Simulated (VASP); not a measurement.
# Ti (P6/mmm) in VASP: single point with PBE

Aim: the single point of Ti with PBE.

Program: VASP 6.6.1. These are calculated values, not measurements. Logs are shortened: lines on timing, memory, paths and dates and some standing lists are left out, and cuts for length are marked.

**1. The cell of the first run**

The structure is hexagonal, space group P6/mmm (No. 191). Conventional cell: a = 4.600 Å, b = 4.600 Å, c = 2.820 Å, α = 90.00°, β = 90.00°, γ = 120.00°. Ti (site symmetry 6/mmm) has 14 Ti at 2.82 to 3.01 Å within 3.7 Å. Within 3.5 Å of Ti (site symmetry -6m2) lie 11 Ti at 2.66 to 3.01 Å.

This isn't the form of Ti at room conditions, which is hcp.

**2. Single point, PBE**

INCAR reads:

```
PREC     = Accurate       # precision mode
ENCUT    = 500            # plane-wave cutoff, eV
EDIFF    = 1E-6           # SCF threshold, eV
ISMEAR   = 0              # smearing method
SIGMA    = 0.1            # smearing width, eV
LREAL    = F              # projectors in reciprocal space
LASPH    = T              # aspherical terms in the spheres
NELM     = 120            # most SCF steps
ALGO     = Normal         # electronic algorithm
ISIF     = 2              # what is computed and relaxed
LWAVE    = F              # write WAVECAR
LCHARG   = F              # write CHGCAR
GGA      = PE             # functional
NBANDS   = 25             # bands
GGA_COMPAT= F
```

KPOINTS reads:

```
regular mesh
0
Gamma
  6 6 6
```

POSCAR reads:

```
Ti
1.0
    4.6000000000      0.0000000000      0.0000000000
   -2.3000000000      3.9837168574      0.0000000000
    0.0000000000      0.0000000000      2.8200000000
Ti
3
Direct
    0.0000000000      0.0000000000      0.0000000000
    0.3333333333      0.6666666667      0.5000000000
    0.6666666667      0.3333333333      0.5000000000
```

Potentials or basis: VASP PAW PBE potentials, release 64 (Ti_sv).

Launch:

```
$ cat potpaw_PBE.64/Ti_sv/POTCAR > POTCAR
$ mpirun -np 1 vasp_std > vasp.out
```

OUTCAR:

```text
PREC = Accurate
   ENCUT = 500
   EDIFF = 1E-6
   ISMEAR = 0
   LREAL = F
   LASPH = T
   NELM = 120
   ISIF = 2
   GGA = PE

 ion  position               nearest neighbor table
   1  0.000  0.000  0.000-
   2  0.333  0.667  0.500-   3 2.66   3 2.66   3 2.66
   3  0.667  0.333  0.500-   2 2.66   2 2.66   2 2.66

  LATTYP: Found a hexagonal cell.
 ALAT       =     4.6000000000
 C/A-ratio  =     0.6130434783

  Lattice vectors:

 A1 = (   4.6000000000,   0.0000000000,   0.0000000000)
 A2 = (  -2.3000000000,   3.9837168574,   0.0000000000)
 A3 = (   0.0000000000,   0.0000000000,   2.8200000000)

Analysis of symmetry for initial positions (statically):
=====================================================================
 Subroutine PRICEL returns:
 Original cell was already a primitive cell.

 Routine SETGRP: Setting up the symmetry group for a
 hexagonal supercell.

 Subroutine GETGRP returns: Found 24 space group operations
 (whereof 24 operations were pure point group operations)
 out of a pool of 24 trial point group operations.

The static configuration has the point symmetry D_6h.

Analysis of symmetry for dynamics (positions and initial velocities):
=====================================================================
 Subroutine PRICEL returns:
 Original cell was already a primitive cell.

 Routine SETGRP: Setting up the symmetry group for a
 hexagonal supercell.

 Subroutine GETGRP returns: Found 24 space group operations
 (whereof 24 operations were pure point group operations)
 out of a pool of 24 trial point group operations.

The dynamic configuration has the point symmetry D_6h.

 Subroutine INISYM returns: Found 24 space group operations
 (whereof 24 operations are pure point group operations),
 and found     1 'primitive' translations

----------------------------------------------------------------------------------------

                                     Primitive cell

  volume of cell :      51.6768

  direct lattice vectors                    reciprocal lattice vectors
     4.600000000  0.000000000  0.000000000     0.217391304  0.125510928  0.000000000
    -2.300000000  3.983716857  0.000000000     0.000000000  0.251021856  0.000000000
     0.000000000  0.000000000  2.820000000     0.000000000  0.000000000  0.354609929

  length of vectors
     4.600000000  4.600000000  2.820000000     0.251021856  0.251021856  0.354609929

  position of ions in fractional coordinates (direct lattice)
     0.000000000  0.000000000  0.000000000
     0.333333333  0.666666667  0.500000000
     0.666666667  0.333333333  0.500000000

  ion indices of the primitive-cell ions
   primitive index   ion index
                 1           1
                 2           2
                 3           3

----------------------------------------------------------------------------------------

 KPOINTS: regular mesh

Automatic generation of k-mesh.
 Grid dimensions read from file:
 generate k-points for:    6    6    6

 Generating k-lattice:

  Cartesian coordinates                     Fractional coordinates (reciprocal lattice)
     0.036231884  0.020918488  0.000000000     0.166666667  0.000000000  0.000000000
     0.000000000  0.041836976  0.000000000     0.000000000  0.166666667  0.000000000
     0.000000000  0.000000000  0.059101655     0.000000000  0.000000000  0.166666667

  Length of vectors
     0.041836976  0.041836976  0.059101655

  Shift w.r.t. Gamma in fractional coordinates (k-lattice)
     0.000000000  0.000000000  0.000000000

 Subroutine IBZKPT returns following result:
 ===========================================

 Found     28 irreducible k-points:

 Following reciprocal coordinates:
            Coordinates               Weight
  0.000000  0.000000  0.000000      1.000000
  0.166667  0.000000  0.000000      6.000000
  0.333333  0.000000  0.000000      6.000000
  0.500000 -0.000000  0.000000      3.000000
  0.166667  0.166667  0.000000      6.000000
  0.333333  0.166667  0.000000     12.000000
[... 16 lines left out ...]
  0.166667  0.000000  0.500000      6.000000
  0.333333  0.000000  0.500000      6.000000
 [... further k-points ...]
   k-points           NKPTS =     28   k-points in BZ     NKDIM =     28   number of bands    NBANDS=     25
   number of dos      NEDOS =    301   number of ions     NIONS =      3
   total plane-waves  NPLWV =  31104
   dimension x,y,z NGX =    36 NGY =   36 NGZ =   24
   dimension x,y,z NGXF=    72 NGYF=   72 NGZF=   48
   ions per type =               3
   NGX,Y,Z   is equivalent  to a cutoff of  13.01, 13.01, 14.15 a.u.
   NGXF,Y,Z  is equivalent  to a cutoff of  26.02, 26.02, 28.30 a.u.
 SYSTEM =  unknown system
   PREC   = accura    normal or accurate (medium, high low for compatibility)
   ISTART =      0    job   : 0-new  1-cont  2-samecut
   ICHARG =      2    charge: 1-file 2-atom 10-const
   ISPIN  =      1    spin polarized calculation?
   LNONCOLLINEAR =      F non collinear calculations
   LSORBIT =      F    spin-orbit coupling
   LASPH  =      T    aspherical Exc in radial PAW
   ENCUT  =  500.0 eV  36.75 Ry    6.06 a.u.   8.39  8.39  5.14*2*pi/ulx,y,z
   NELM   =    120;   NELMIN=  2; NELMDL= -5     # of ELM steps
   EDIFF  = 0.1E-05   stopping-criterion for ELM
   LREAL  =      F    real-space projection
   EDIFFG = 0.1E-04   stopping-criterion for IOM
   NSW    =      0    number of steps for IOM
   IBRION =     -1    ionic relax: 0-MD 1-quasi-New 2-CG
   NFREE  =      0    steps in history (QN), initial steepest desc. (CG)
   ISIF   =      2    stress and relaxation
   ISYM   =      2    0-nonsym 1-usesym 2-fastsym
   POTIM  = 0.5000    time-step for ionic-motion
   TEBEG  =    0.0;   TEEND  =   0.0 temperature during run
   PSTRESS=    0.0 pullay stress
   NELECT =      36.0000    total number of electrons
   NUPDOWN=      -1.0000    fix difference up-down
   EMIN   =  10.00;   EMAX   =-10.00  energy-range for DOS
   EFERMI =   0.00;   METHOD = LEGACY
   ISMEAR =     0;   SIGMA  =   0.10  broadening in eV -4-tet -1-fermi 0-gaus
   EFERMI_NEDOS =   21; number of points for ismear=-14 and -15
   IALGO  =     38    algorithm
   IMIX   =      4    mixing-type and parameters
     AMIX     =   0.40;   BMIX     =  1.00
     AMIX_MAG =   1.60;   BMIX_MAG =  1.00
  volume/ion in A,a.u.               =      17.23       116.24
  Fermi-wavevector in a.u.,A,eV,Ry     =   1.451255  2.742475 28.655807  2.106142
  Thomas-Fermi vector in A             =   2.568774
   LORBIT       =      0    0 simple, 1 ext, 2 COOP (PROOUT), +10 PAW based schemes
   GGA     = PE    functional components
   LHFCALC =     F    Hartree Fock is set to
   AEXX    =    0.0000 exact exchange contribution
   IVDW    =     0    specifies the selected vdW correction
   LEPSILON=     F    determine dielectric tensor
   LRPA    =     F    only Hartree local field effects (RPA)
 non-spin polarized calculation
 Gauss-broadening in eV      SIGMA  =   0.10
  energy-cutoff  :      500.00
  volume of cell :       51.68
 maximum number of plane-waves:      1342
 NGX is ok and might be reduce to    36

 number of electron      35.9999981 magnetization

 Free energy of the ion-electron system (eV)
  ---------------------------------------------------
  ext. energy  EPLUGINS =         0.00000000
  ---------------------------------------------------
  free energy    TOTEN  =       -23.52919444 eV

  energy without entropy =      -23.51584100  energy(sigma->0) =      -23.52251772

 E-fermi :   8.2715     XC(G=0): -11.5389

 val. band max:        8.2371911787   @ k =   0.3333   0.1667   0.0000
 cond. band min:       8.3334616360   @ k =   0.3333   0.3333   0.3333
 fundamental gap:      0.0962704573
 Fermi energy:         8.2714788847

 k-point     1 :       0.0000    0.0000    0.0000
  band No.  band energies     occupation
      1     -48.6075      2.00000
      2     -48.3470      2.00000
      3     -48.1920      2.00000
      4     -24.9165      2.00000
      5     -24.9165      2.00000
      6     -24.7964      2.00000
[... 17 lines left out ...]
     24      10.1480      0.00000
     25      10.2442      0.00000

 k-point     2 :       0.1667    0.0000    0.0000
  band No.  band energies     occupation
      1     -48.6043      2.00000
      2     -48.3404      2.00000
      3     -48.2021      2.00000
      4     -24.9738      2.00000
      5     -24.9507      2.00000
      6     -24.7378      2.00000
[... 17 lines left out ...]
     24       9.8725      0.00000
     25      10.7234      0.00000

 k-point     3 :       0.3333    0.0000    0.0000
  band No.  band energies     occupation
      1     -48.5983      2.00000
      2     -48.3214      2.00000
      3     -48.2277      2.00000
      4     -25.0404      2.00000
      5     -24.9347      2.00000
      6     -24.6683      2.00000
[... 17 lines left out ...]
     24      10.3508      0.00000
     25      10.9669      0.00000

 k-point     4 :       0.5000   -0.0000    0.0000
  band No.  band energies     occupation
      1     -48.5955      2.00000
      2     -48.3049      2.00000
      3     -48.2475      2.00000
      4     -25.0658      2.00000
      5     -24.8898      2.00000
      6     -24.6755      2.00000
[... 17 lines left out ...]
     24      10.3645      0.00000
     25      10.9056      0.00000

 k-point     5 :       0.1667    0.1667    0.0000
  band No.  band energies     occupation
      1     -48.5998      2.00000
      2     -48.3271      2.00000
      3     -48.2204      2.00000
      4     -24.9874      2.00000
      5     -24.9850      2.00000
      6     -24.7130      2.00000
[... 17 lines left out ...]
     24      10.1645      0.00000
     25      11.0605      0.00000

 k-point     6 :       0.3333    0.1667    0.0000
  band No.  band energies     occupation
      1     -48.5957      2.00000
      2     -48.3039      2.00000
      3     -48.2484      2.00000
      4     -25.0204      2.00000
      5     -24.9271      2.00000
      6     -24.7585      2.00000
[... 17 lines left out ...]
     24      10.4697      0.00000
     25      10.7138      0.00000
[... 393 lines left out ...]
 k-point    21 :       0.3333    0.3333    0.3333
  band No.  band energies     occupation
      1     -48.5526      2.00000
      2     -48.2340      2.00000
      3     -48.2340      2.00000
      4     -24.9732      2.00000
      5     -24.8964      2.00000
      6     -24.8964      2.00000
[... 17 lines left out ...]
     24      10.6539      0.00000
     25      11.4606      0.00000

 k-point    22 :       0.0000    0.0000    0.5000
  band No.  band energies     occupation
      1     -48.5387      2.00000
      2     -48.3010      2.00000
      3     -48.1372      2.00000
      4     -24.9379      2.00000
      5     -24.8527      2.00000
      6     -24.8152      2.00000
[... 17 lines left out ...]
     24      11.1972      0.00000
     25      11.7435      0.00000

 k-point    23 :       0.1667    0.0000    0.5000
  band No.  band energies     occupation
      1     -48.5386      2.00000
      2     -48.2914      2.00000
      3     -48.1470      2.00000
      4     -24.9507      2.00000
      5     -24.9109      2.00000
      6     -24.8154      2.00000
[... 17 lines left out ...]
     24      11.2572      0.00000
     25      11.2800      0.00000

 k-point    24 :       0.3333    0.0000    0.5000
  band No.  band energies     occupation
      1     -48.5386      2.00000
      2     -48.2667      2.00000
      3     -48.1721      2.00000
      4     -24.9867      2.00000
      5     -24.9560      2.00000
      6     -24.8159      2.00000
[... 17 lines left out ...]
     24      11.3438      0.00000
     25      11.3460      0.00000

 [... further k-points ...]

------------------------ aborting loop because EDIFF is reached ----------------------------------------

  FORCE on cell =-STRESS in cart. coord.  units (eV):
  Direction    XX          YY          ZZ          XY          YZ          ZX
  --------------------------------------------------------------------------------------
  -------------------------------------------------------------------------------------
  Total       -0.3593851     -0.3593851      0.1202866      0.0000000      0.0000000      0.0000000
  in kB      -11.1423098    -11.1423098      3.7293428      0.0000000      0.0000000      0.0000000
  external PRESSURE =      -6.1850923 kB  Pullay stress =       0.0000000 kB

 VOLUME and BASIS-vectors are now :
 -----------------------------------------------------------------------------
  energy-cutoff  :      500.00
  volume of cell :       51.68
      direct lattice vectors                 reciprocal lattice vectors
     4.600000000  0.000000000  0.000000000     0.217391304  0.125510928  0.000000000
    -2.300000000  3.983716857  0.000000000     0.000000000  0.251021856  0.000000000
     0.000000000  0.000000000  2.820000000     0.000000000  0.000000000  0.354609929

 POSITION                                       TOTAL-FORCE (eV/Angst)
 -----------------------------------------------------------------------------------
      0.00000      0.00000      0.00000        -0.000000      0.000000     -0.000000
     -0.00000      2.65581      1.41000        -0.000000      0.000000      0.000000
      2.30000      1.32791      1.41000         0.000000     -0.000000     -0.000000
 -----------------------------------------------------------------------------------
    total drift:                                0.000000      0.000000     -0.000000

  FREE ENERGIE OF THE ION-ELECTRON SYSTEM (eV)
  ---------------------------------------------------
  free  energy   TOTEN  =       -23.5291944426 eV

  energy  without entropy=      -23.5158410048  energy(sigma->0) =      -23.52251772
```

Run time: 35 s. Hardware: 1 thread of Intel Xeon Platinum 8259CL at 2.50GHz (Skylake/Cascade Lake), shared host; peak memory 0.18 GiB.

What came out:

```yaml
Free_energy: -23.5292 eV
Pressure: -0.6 GPa
Band_gap_on_the_k_mesh: zero (bands 18 and 19 overlap by 0.20 eV)
```

Levels at points of the mesh, in eV from the Fermi level:
| k point | band 14 | band 15 | band 16 | band 17 | band 18 | band 19 | band 20 | band 21 | band 22 | band 23 |
| --- | --- | --- | --- | --- | --- | --- | --- | --- | --- | --- |
| (0.00, 0.00, 0.00) | -1.89 | -0.69 | -0.69 | -0.59 | -0.59 | -0.05 | 0.65 | 1.30 | 1.30 | 1.87 |
| (0.50, 0.00, 0.00) | -3.55 | -2.57 | -0.38 | -0.37 | -0.34 | 0.07 | 0.51 | 1.08 | 1.13 | 1.98 |
| (0.00, 0.00, 0.50) | -2.02 | -2.02 | -1.65 | -1.57 | -1.57 | 1.05 | 1.05 | 1.28 | 1.28 | 2.93 |
| (0.50, 0.00, 0.50) | -2.06 | -1.65 | -1.12 | -0.64 | -0.56 | 0.38 | 0.85 | 0.96 | 1.07 | 2.23 |

Caveat: the k points lie up to 0.37 Å⁻¹ apart.

The gap in the log of VASP goes by the Fermi energy; the results here count the filled bands.